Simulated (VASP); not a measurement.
# Si in VASP: notebook

The runs below take Si through single point, with PBE+D3(BJ).

Program: VASP 6.6.1. These are calculated values, not measurements. Logs are shortened: lines on timing, memory, paths and dates and some standing lists are left out, and cuts for length are marked.

## 1. The cell of the first run

The cell holds a slab with vacuum, 2 atoms: a = 3.916 Å, b = 3.916 Å, c = 28.000 Å, α = 90.00°, β = 90.00°, γ = 120.00°.

## 2. Single point, PBE+D3(BJ)

The input, INCAR:

```
PREC = Accurate
ENCUT = 400
EDIFF = 1E-6
ISMEAR = 0
SIGMA = 0.1
LREAL = F
LASPH = T
NELM = 120
ALGO = Normal
ISIF = 2
LWAVE = F
LCHARG = F
LDIPOL = T
IDIPOL = 3
DIPOL = 0.5 0.5 0.500
GGA = PE
IVDW = 12
NBANDS = 11
GGA_COMPAT = F
NELMDL = -8
```

The input, KPOINTS:

```
regular mesh
0
Gamma
  15 15 1
```

The input, POSCAR:

```
Si
1.0
    3.9160000000      0.0000000000      0.0000000000
   -1.9580000000      3.3913554812      0.0000000000
    0.0000000000      0.0000000000     28.0000000000
Si
2
Direct
    0.3333333333      0.6666666667      0.5000000000
    0.6666666667      0.3333333333      0.5000000000
```

Potentials or basis: VASP PAW PBE potentials, release 64 (Si).

Launch:

```
> cat potpaw_PBE.64/Si/POTCAR > POTCAR
> mpirun -np 1 vasp_std > vasp.out
```

OUTCAR:

```text
PREC = Accurate
   ENCUT = 400
   EDIFF = 1E-6
   ISMEAR = 0
   LREAL = F
   LASPH = T
   NELM = 120
   ISIF = 2
   GGA = PE
   IVDW = 12
   NELMDL = -8
 IVDW          = 12

 ion  position               nearest neighbor table
   1  0.333  0.667  0.500-   2 2.26   2 2.26   2 2.26
   2  0.667  0.333  0.500-   1 2.26   1 2.26   1 2.26

  LATTYP: Found a hexagonal cell.
 ALAT       =     3.9160000000
 C/A-ratio  =     7.1501532176

  Lattice vectors:

 A1 = (   3.9160000000,   0.0000000000,   0.0000000000)
 A2 = (  -1.9580000000,   3.3913554812,   0.0000000000)
 A3 = (   0.0000000000,   0.0000000000,  28.0000000000)

Analysis of symmetry for initial positions (statically):
=====================================================================
 Subroutine PRICEL returns:
 Original cell was already a primitive cell.

 Routine SETGRP: Setting up the symmetry group for a
 hexagonal supercell.

 Subroutine GETGRP returns: Found 24 space group operations
 (whereof 24 operations were pure point group operations)
 out of a pool of 24 trial point group operations.

The static configuration has the point symmetry D_6h.

Analysis of symmetry for dynamics (positions and initial velocities):
=====================================================================
 Subroutine PRICEL returns:
 Original cell was already a primitive cell.

 Routine SETGRP: Setting up the symmetry group for a
 hexagonal supercell.

 Subroutine GETGRP returns: Found 24 space group operations
 (whereof 24 operations were pure point group operations)
 out of a pool of 24 trial point group operations.

The dynamic configuration has the point symmetry D_6h.

 Subroutine INISYM returns: Found 24 space group operations
 (whereof 24 operations are pure point group operations),
 and found     1 'primitive' translations

----------------------------------------------------------------------------------------

                                     Primitive cell

  volume of cell :     371.8553

  direct lattice vectors                    reciprocal lattice vectors
     3.916000000  0.000000000  0.000000000     0.255362615  0.147433674  0.000000000
    -1.958000000  3.391355481  0.000000000     0.000000000  0.294867349  0.000000000
     0.000000000  0.000000000 28.000000000     0.000000000  0.000000000  0.035714286

  length of vectors
     3.916000000  3.916000000 28.000000000     0.294867349  0.294867349  0.035714286

  position of ions in fractional coordinates (direct lattice)
     0.333333333  0.666666667  0.500000000
     0.666666667  0.333333333  0.500000000

  ion indices of the primitive-cell ions
   primitive index   ion index
                 1           1
                 2           2

----------------------------------------------------------------------------------------

 KPOINTS: regular mesh

Automatic generation of k-mesh.
 Grid dimensions read from file:
 generate k-points for:   15   15    1

 Generating k-lattice:

  Cartesian coordinates                     Fractional coordinates (reciprocal lattice)
     0.017024174  0.009828912  0.000000000     0.066666667  0.000000000  0.000000000
     0.000000000  0.019657823  0.000000000     0.000000000  0.066666667  0.000000000
     0.000000000  0.000000000  0.035714286     0.000000000  0.000000000  1.000000000

  Length of vectors
     0.019657823  0.019657823  0.035714286

  Shift w.r.t. Gamma in fractional coordinates (k-lattice)
     0.000000000  0.000000000  0.000000000

 Subroutine IBZKPT returns following result:
 ===========================================

 Found     27 irreducible k-points:

 Following reciprocal coordinates:
            Coordinates               Weight
  0.000000  0.000000  0.000000      1.000000
  0.066667  0.000000  0.000000      6.000000
  0.133333  0.000000  0.000000      6.000000
  0.200000  0.000000  0.000000      6.000000
  0.266667  0.000000  0.000000      6.000000
  0.333333  0.000000  0.000000      6.000000
[... 16 lines left out ...]
  0.333333  0.200000  0.000000     12.000000
  0.400000  0.200000  0.000000      6.000000
 [... further k-points ...]
   k-points           NKPTS =     27   k-points in BZ     NKDIM =     27   number of bands    NBANDS=     11
   number of dos      NEDOS =    301   number of ions     NIONS =      2
   total plane-waves  NPLWV = 150528
   dimension x,y,z NGX =    28 NGY =   28 NGZ =  192
   dimension x,y,z NGXF=    56 NGYF=   56 NGZF=  384
   ions per type =               2
   NGX,Y,Z   is equivalent  to a cutoff of  11.89, 11.89, 11.40 a.u.
   NGXF,Y,Z  is equivalent  to a cutoff of  23.77, 23.77, 22.80 a.u.
 SYSTEM =  unknown system
   PREC   = accura    normal or accurate (medium, high low for compatibility)
   ISTART =      0    job   : 0-new  1-cont  2-samecut
   ICHARG =      2    charge: 1-file 2-atom 10-const
   ISPIN  =      1    spin polarized calculation?
   LNONCOLLINEAR =      F non collinear calculations
   LSORBIT =      F    spin-orbit coupling
   LASPH  =      T    aspherical Exc in radial PAW
   ENCUT  =  400.0 eV  29.40 Ry    5.42 a.u.   6.39  6.39 45.66*2*pi/ulx,y,z
   NELM   =    120;   NELMIN=  2; NELMDL= -8     # of ELM steps
   EDIFF  = 0.1E-05   stopping-criterion for ELM
   LREAL  =      F    real-space projection
   EDIFFG = 0.1E-04   stopping-criterion for IOM
   NSW    =      0    number of steps for IOM
   IBRION =     -1    ionic relax: 0-MD 1-quasi-New 2-CG
   NFREE  =      0    steps in history (QN), initial steepest desc. (CG)
   ISIF   =      2    stress and relaxation
   ISYM   =      2    0-nonsym 1-usesym 2-fastsym
   POTIM  = 0.5000    time-step for ionic-motion
   TEBEG  =    0.0;   TEEND  =   0.0 temperature during run
   PSTRESS=    0.0 pullay stress
   NELECT =       8.0000    total number of electrons
   NUPDOWN=      -1.0000    fix difference up-down
   EMIN   =  10.00;   EMAX   =-10.00  energy-range for DOS
   EFERMI =   0.00;   METHOD = LEGACY
   ISMEAR =     0;   SIGMA  =   0.10  broadening in eV -4-tet -1-fermi 0-gaus
   EFERMI_NEDOS =   21; number of points for ismear=-14 and -15
   IALGO  =     38    algorithm
   IMIX   =      4    mixing-type and parameters
     AMIX     =   0.40;   BMIX     =  1.00
     AMIX_MAG =   1.60;   BMIX_MAG =  1.00
  volume/ion in A,a.u.               =     185.93      1254.70
  Fermi-wavevector in a.u.,A,eV,Ry     =   0.455317  0.860424  2.820667  0.207313
  Thomas-Fermi vector in A             =   1.438834
   LORBIT       =      0    0 simple, 1 ext, 2 COOP (PROOUT), +10 PAW based schemes
   GGA     = PE    functional components
   LHFCALC =     F    Hartree Fock is set to
   AEXX    =    0.0000 exact exchange contribution
   IVDW    =    12    specifies the selected vdW correction
   LEPSILON=     F    determine dielectric tensor
   LRPA    =     F    only Hartree local field effects (RPA)
 non-spin polarized calculation
 Gauss-broadening in eV      SIGMA  =   0.10
  energy-cutoff  :      400.00
  volume of cell :      371.86
 maximum number of plane-waves:      6802
 NGX is ok and might be reduce to    28

 number of electron       8.0000001 magnetization

 dipolmoment           0.000000      0.000000      0.000000 electrons x Angstroem

 Free energy of the ion-electron system (eV)
  ---------------------------------------------------
  ext. energy  EPLUGINS =         0.00000000
  ---------------------------------------------------
  free energy    TOTEN  =        -9.52793711 eV

  energy without entropy =       -9.52693410  energy(sigma->0) =       -9.52743560

 E-fermi :  -3.4195     XC(G=0):  -1.5249

 val. band max:       -3.4195311562   @ k =   0.3333   0.3333   0.0000
 cond. band min:      -3.4195311530   @ k =   0.3333   0.3333   0.0000
 fundamental gap:      0.0000000032
 Fermi energy:        -3.4195311552

 k-point     1 :       0.0000    0.0000    0.0000
  band No.  band energies     occupation
      1     -14.7495      2.00000
      2      -6.4746      2.00000
      3      -5.2439      2.00000
      4      -5.2439      2.00000
      5      -2.2164      0.00000
      6      -0.8844      0.00000
      7      -0.8844      0.00000
      8      -0.3024      0.00000
      9       0.9191      0.00000
     10       1.1965      0.00000
     11       1.6241      0.00000

 k-point     2 :       0.0667    0.0000    0.0000
  band No.  band energies     occupation
      1     -14.6992      2.00000
      2      -6.4256      2.00000
      3      -5.6612      2.00000
      4      -5.3305      2.00000
      5      -1.8890      0.00000
      6      -0.8796      0.00000
      7      -0.6968      0.00000
      8      -0.2463      0.00000
      9       0.9757      0.00000
     10       1.2545      0.00000
     11       1.6815      0.00000

 k-point     3 :       0.1333    0.0000    0.0000
  band No.  band energies     occupation
      1     -14.5489      2.00000
      2      -6.5449      2.00000
      3      -6.2791      2.00000
      4      -5.5488      2.00000
      5      -1.6879      0.00000
      6      -0.3949      0.00000
      7      -0.1755      0.00000
      8      -0.0782      0.00000
      9       1.1434      0.00000
     10       1.4287      0.00000
     11       1.4853      0.00000
[... 267 lines left out ...]
 k-point    23 :       0.3333    0.2000    0.0000
  band No.  band energies     occupation
      1     -12.5156      2.00000
      2     -10.7276      2.00000
      3      -7.7015      2.00000
      4      -4.3041      2.00000
      5      -2.5619      0.00000
      6      -0.5191      0.00000
      7       1.3269      0.00000
      8       2.0634      0.00000
      9       2.3123      0.00000
     10       3.7888      0.00000
     11       4.0283      0.00000

 k-point    24 :       0.4000    0.2000    0.0000
  band No.  band energies     occupation
      1     -12.2398      2.00000
      2     -11.0597      2.00000
      3      -7.7744      2.00000
      4      -4.0403      2.00000
      5      -2.8776      0.00000
      6      -0.5609      0.00000
      7       1.2376      0.00000
      8       2.5870      0.00000
      9       2.8781      0.00000
     10       4.1260      0.00000
     11       4.1644      0.00000

 [... further k-points ...]

------------------------ aborting loop because EDIFF is reached ----------------------------------------

 vacuum level on the upper side and lower side of the slab       (xc-potential included)        -0.011        -0.011

 Edisp (eV)   -0.36794

 E8    (eV) :    -0.1635

  FORCE on cell =-STRESS in cart. coord.  units (eV):
  Direction    XX          YY          ZZ          XY          YZ          ZX
  --------------------------------------------------------------------------------------
  -------------------------------------------------------------------------------------
  Total      -0.74707    -0.74707    -0.00402     0.00000     0.00000     0.00000
  in kB      -3.21883    -3.21883    -0.01734     0.00000     0.00000     0.00000
  external pressure =       -2.15 kB  Pullay stress =        0.00 kB

 VOLUME and BASIS-vectors are now :
 -----------------------------------------------------------------------------
  energy-cutoff  :      400.00
  volume of cell :      371.86
      direct lattice vectors                 reciprocal lattice vectors
     3.916000000  0.000000000  0.000000000     0.255362615  0.147433674  0.000000000
    -1.958000000  3.391355481  0.000000000     0.000000000  0.294867349  0.000000000
     0.000000000  0.000000000 28.000000000     0.000000000  0.000000000  0.035714286

 POSITION                                       TOTAL-FORCE (eV/Angst)
 -----------------------------------------------------------------------------------
     -0.00000      2.26090     14.00000        -0.000000      0.000000      0.000000
      1.95800      1.13045     14.00000         0.000000     -0.000000      0.000000
 -----------------------------------------------------------------------------------
    total drift:                               -0.000000     -0.000000     -0.000000

  FREE ENERGIE OF THE ION-ELECTRON SYSTEM (eV)
  ---------------------------------------------------
  free  energy   TOTEN  =        -9.8958812140 eV

  energy  without entropy=       -9.8948782102  energy(sigma->0) =       -9.89537971

 vacuum level on the upper side and lower side of the slab         1.162         1.162
```

It took 2.5 min on 1 thread of Intel Xeon 8481C, shared host; peak memory 0.41 GiB.

Results:

```yaml
Free_energy: -9.8959 eV
Band_gap_on_the_k_mesh: zero (filled and empty bands touch)
Dispersion_energy_per_atom: -0.184 eV
```

(Part 1 of 3 ends here.)
